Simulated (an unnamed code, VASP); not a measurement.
## Two plane-wave programs on Be3CdS2

```
Be Cd S
1.0
     5.21698    0.00000    0.00000
    -2.60849    4.51804    0.00000
     0.00000    0.00000    3.66425
Be Cd S
3 1 2
Direct
  0.50000 0.50000 0.45952
  0.50000 0.00000 0.45952
  0.00000 0.50000 0.45952
  0.00000 0.00000 0.88881
  0.66667 0.33333 0.96314
  0.33333 0.66667 0.96314
```

Change from the starting cell: species swapped into the ErCo3Ge2 type (P6mm, No. 183).

Alike in both runs: task single point; functional PBE; k mesh 6 × 6 × 6; occupations gaussian, width 0.1 eV; no spin polarisation.

|  | VASP | unnamed code |
| --- | --- | --- |
| version | VASP 6.6.1 | unnamed code |
| potentials or method | VASP PAW PBE potentials, release 64 (Be, Cd, S) | scalar-relativistic, plane waves, PAW |
| plane-wave cutoff (eV) | 600 | 420 |
| valence electrons in the cell | 30 | 38 |

```csv
,VASP,unnamed code,unnamed code less VASP
gap on the k mesh at the Fermi level (eV),none,none,-
pressure (GPa),-0.7,-0.8,-0.11
"traceless stress, the component that is largest in VASP (GPa)",-14.24,-14.16,+0.079
rms of the force components (eV/Å),0.208,0.208,-0.0001
```

Atom by atom the forces differ by 0.000 eV/Å (rms over components). A gap of «none» marks a metal or a gap that the smearing closes. VASP's potentials hold 30 valence electrons a cell and the unnamed code's 38, so a difference there can come from the potentials and not from the codes.

How long it took:

- unnamed code: 4.9 s of wall time on 1 thread of an Intel Xeon at 2.7 GHz, started by `dft run input.yaml --threads 1 --pin off --max-ram 2560MiB --backend cpu --events-out ev --progress --plain --runs-dir out`.

Each time is that of a single run on a shared host, so it is rough. A time includes anything else that the run computed. The unnamed code was a development build. These times show the scale of the cost.
